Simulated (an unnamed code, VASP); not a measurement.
## One calculation of ZrC, two programs

```
CELL_PARAMETERS angstrom
1.61402 -5.04051 0.00000
1.61402 5.04051 0.00000
0.00000 0.00000 3.36447
ATOMIC_POSITIONS crystal
Zr 0.36243 0.63757 0.75000
Zr 0.63757 0.36243 0.25000
C 0.13737 0.86263 0.75000
C 0.86263 0.13737 0.25000
```

Alike in both runs: functional PBE; k mesh 14 × 14 × 12; occupations gaussian, width 0.1 eV; no spin polarisation.

The unnamed code relaxed the structure, and its values are those at the end. VASP's run is a single point on that final structure, the one shown.

|  | VASP | unnamed code |
| --- | --- | --- |
| version | VASP 6.6.1 | unnamed code |
| potentials or method | VASP PAW PBE potentials, release 64 (Zr_sv, C), cutoff 520 eV | scalar-relativistic, plane waves, PAW |
| valence electrons in the cell | 32 | 32 |

VASP gave:

| Property | Result |
| --- | --- |
| gap on the k mesh at the Fermi level (eV) | none |
| pressure (GPa) | 0.2 |
| rms of the force components (eV/Å) | 0.005 |

What did the unnamed code give for the same quantities?

gap on the k mesh at the Fermi level (eV): none; pressure (GPa): 0.0; rms of the force components (eV/Å): 0.000.

A gap of «none» marks a metal or a gap that the smearing closes.

Run times:

|  | unnamed code | VASP |
| --- | --- | --- |
| wall time | 94 s | not given |
| run on | 1 thread | 1 core |
| processor | Intel Xeon 6975P-C (Granite Rapids) | Intel Xeon 8259CL |
| launch command | `dft run input.yaml --threads 1 --pin off --max-ram 2560MiB --backend cpu --events-out ev --progress --plain --runs-dir out` | `mpirun -np 1 vasp_std > vasp.out` |

Each run was timed once on a host shared with other jobs, which can slow it. The unnamed code's time covers its whole relaxation, of 7 steps. The unnamed code was a development build. These times show the scale of the cost.
